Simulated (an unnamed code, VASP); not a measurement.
**Nb2SiB2 in VASP and in the unnamed code**

The input INCAR:

```
SYSTEM = Nb2SiB2
ALGO = Normal ; EDIFF = 1E-6
EDIFFG = -0.01 ; ENCUT = 600
GGA = PE ; IBRION = 2
ISIF = 3 ; ISMEAR = 0
LASPH = .TRUE. ; LCHARG = .FALSE.
LREAL = .FALSE. ; LWAVE = .FALSE.
NELM = 80 ; NSW = 100
PREC = Accurate ; SIGMA = 0.1
```

The input KPOINTS:

```
k-points
0
G
  12 12 8
  0 0 0
```

The input POSCAR:

```
Nb2SiB2
1.0
    4.0587560979      0.0000000000      0.0000000000
   -2.0293780490      3.5149858886      0.0000000000
    0.0000000000      0.0000000000      4.6272450257
Nb Si B
2 1 2
Direct
    0.3333333333      0.6666666667      0.2419872530
    0.6666666667      0.3333333333      0.7580127470
    0.0000000000      0.0000000000      0.5000000000
    0.3333333333      0.6666666667      0.7486413138
    0.6666666667      0.3333333333      0.2513586862
```

Input for the unnamed code:

```yaml
crystal:
  lattice:
    - [4.0587560979, 0.0, 0.0]
    - [-2.029378049, 3.5149858886, 0.0]
    - [0.0, 0.0, 4.6272450257]
  atoms:
    - { symbol: Nb, position: [0.3333333333, 0.6666666667, 0.241987253] }
    - { symbol: Nb, position: [0.6666666667, 0.3333333333, 0.758012747] }
    - { symbol: Si, position: [0.0, 0.0, 0.5] }
    - { symbol: B, position: [0.3333333333, 0.6666666667, 0.7486413138] }
    - { symbol: B, position: [0.6666666667, 0.3333333333, 0.2513586862] }
basis:
  ecutwfc: 420
kpoints:
  mp_grid: { grid: [12, 12, 8] }
hamiltonian:
  xc: pbe
scf:
  occupations: { method: gaussian, width: 0.1 }
output:
  forces: true
  stress: true
  eigenvalues: true
  write_density: true
  write_potential: true
  elf: true
  volumetric_format: npy
relax:
  adjacent_minimum: "off"
  f_tol: 0.01
  max_steps: 80
  cell: { stress_tol: 0.05 }
```

Change from the starting cell: species swapped into the Ce2SeO2 type (P-3m1, No. 164).

Alike in both runs: task relaxation of cell and atoms; functional PBE; k mesh 12 × 12 × 8; occupations gaussian, width 0.1 eV; no spin polarisation.

|  | VASP | unnamed code |
| --- | --- | --- |
| version | VASP 6.6.1 | unnamed code |
| potentials or method | VASP PAW PBE potentials, release 64 (Nb_sv, Si, B) | scalar-relativistic, plane waves, PAW |
| plane-wave cutoff (eV) | 600 | 420 |
| valence electrons in the cell | 36 | 36 |

|  | VASP | unnamed code | unnamed code less VASP |
| --- | --- | --- | --- |
| gap on the k mesh at the Fermi level, each at its own relaxed structure (eV) | none | none | - |
| relaxed volume (Å³/atom) | 13.21 | 13.23 | +0.020 |
| relaxed length of the cell vector where the two differ most in proportion (Å) | 4.615 | 4.618 | +0.0031 |

A gap of «none» marks a metal or a gap that the smearing closes.

Run times:

|  | VASP | unnamed code |
| --- | --- | --- |
| wall time | not given | 85 s |
| run on | 1 core | 1 thread |
| processor | Intel Xeon 8259CL | Intel Xeon Platinum 8259CL (Skylake/Cascade Lake) |
| launch command | `mpirun -np 1 vasp_std > vasp.out` | `dft run input.yaml --threads 1 --pin off --max-ram 2560MiB --backend cpu --events-out ev --progress --plain --runs-dir out` |

Each time is that of a single run on a shared host, so it is rough. The unnamed code's time covers its whole relaxation, of 5 steps. The unnamed code was a development build.
